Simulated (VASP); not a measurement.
Crystal: Ga2GeSe2.

```
Ga Ge Se
1.0
     3.93279    0.00000    0.00000
     0.00000    3.93279    0.00000
     0.00000    0.00000    7.60705
Ga Ge Se
2 1 2
Direct
  0.00000 0.00000 0.50000
  0.50000 0.50000 0.50000
  0.50000 0.50000 0.00000
  0.50000 0.50000 0.23858
  0.50000 0.50000 0.76142
```

The cell was generated, and may not be a known phase.

| Item | Value |
| --- | --- |
| Program | VASP 6.6.1 |
| Task | relaxation of cell and atoms |
| Functional | PBE |
| Potentials or basis | VASP PAW PBE potentials, release 64 (Ga_d, Ge_d, Se) |
| Cutoff | 500 eV |
| k mesh | 3 × 3 × 2 |
| Occupations | gaussian, width 0.15 eV |
| Spin | no spin polarisation |

At the start: pressure 46.9 GPa; volume 23.53 Å³/atom.

**Question.** How do energy, volume and symmetry change on relaxing?

**Answer.** Over 20 steps the energy falls by 2125.9 meV/atom and the volume is 31.78 Å³/atom (+35.0 %); space group P4/mmm (No. 123, to 0.1 Å) before and after.

Step by step:
| step | energy change (eV) | largest force (eV/Å) | pressure (GPa) | volume (Å³) |
| --- | --- | --- | --- | --- |
| 1 | 0.0000 | 7.2313 | 46.88 | 117.66 |
| 2 | 1.3352 | 0.6729 | -23.06 | 234.03 |
| 3 | -9.1395 | 0.5170 | -5.16 | 169.97 |
| 4 | -9.5379 | 0.8227 | -3.92 | 164.52 |
| 5 | -9.6520 | 2.6894 | 7.82 | 141.12 |
| 6 | -10.0353 | 1.4268 | -0.81 | 155.17 |
| 7 | -10.1159 | 1.9699 | 2.08 | 149.17 |
| 8 | -10.1216 | 1.8018 | 1.14 | 150.93 |
| 9 | -10.1227 | 1.8649 | 1.49 | 150.27 |
| 10 | -10.3576 | 1.1658 | -0.60 | 155.33 |
| 11 | -10.4445 | 0.8990 | -1.76 | 159.51 |
| 12 | -10.4462 | 0.4259 | -2.63 | 168.08 |
| 13 | -10.5551 | 0.0024 | -1.49 | 167.73 |
| 14 | -10.5688 | 0.2723 | -0.90 | 167.56 |
| 15 | -10.5859 | 0.2360 | -0.77 | 166.26 |
| 16 | -10.6199 | 0.1309 | -0.40 | 162.40 |
| 17 | -10.5682 | 0.3760 | 1.31 | 154.83 |
| 18 | -10.6251 | 0.0890 | -0.21 | 160.91 |
| 19 | -10.6258 | 0.0441 | -0.08 | 160.04 |
| 20 | -10.6293 | 0.0755 | -0.16 | 158.90 |

Final structure:
```xyz
5
Lattice="4.0348 0.0000 0.0000 0.0000 4.0348 0.0000 0.0000 0.0000 9.7603" Properties=species:S:1:pos:R:3 pbc="T T T"
Ga    0.0000    0.0000    4.8801
Ga    2.0174    2.0174    4.8801
Ge    2.0174    2.0174    0.0000
Se    2.0174    2.0174    2.3595
Se    2.0174    2.0174    7.4007
```

Caveat: the k points lie up to 0.52 Å⁻¹ apart in the final cell, too coarse for converged energies and pressures of a metal; the volume moved by over 15 % at a fixed basis, so the end points are rough; the relaxation stopped at a loose force limit of 0.08 eV/Å, so its end isn't a converged minimum.

The PBE cell relaxation behind this (5 atoms in its input) took 8.8 min of wall time on one MPI rank of Intel Xeon 8481C. Launch command: `mpirun -np 1 vasp_std > vasp.out`. The host was shared, so the time is rough.
